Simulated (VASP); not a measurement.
Al, 17 atoms in the cell. The cell holds a slab with vacuum, 17 atoms: a = 5.728 Å, b = 5.728 Å, c = 18.015 Å, α = 90.00°, β = 90.00°, γ = 60.00°. 

| Quantity | Value |
| --- | --- |
| Program | VASP 6.6.1 |
| Task | single point |
| Functional | PBE |
| Dispersion | D3(BJ) |
| Potentials or basis | VASP PAW PBE potentials, release 64 (Al) |
| Cutoff | 400 eV |
| k mesh | 3 × 3 × 1 |
| Occupations | gaussian, width 0.1 eV |
| Spin | no spin polarisation |
| Dipole correction | no |
| Further INCAR settings | ALGO = Normal; EDIFF = 1e-06; NBANDS = 40; NELMDL = -8 |

Potentials or basis: VASP PAW PBE potentials, release 64 (Al).

Launch:

```sh
$ cat potpaw_PBE.64/Al/POTCAR > POTCAR
$ mpirun -np 1 vasp_std > vasp.out
```

Hardware: 1 thread of Intel Xeon 8481C, on a shared host.

Q: How long does it take, and how much memory?

A: Run time: 4.1 min on 1 thread of Intel Xeon 8481C, on a shared host, peak memory 0.43 GiB. Counts: scf iterations 22, k points 5.
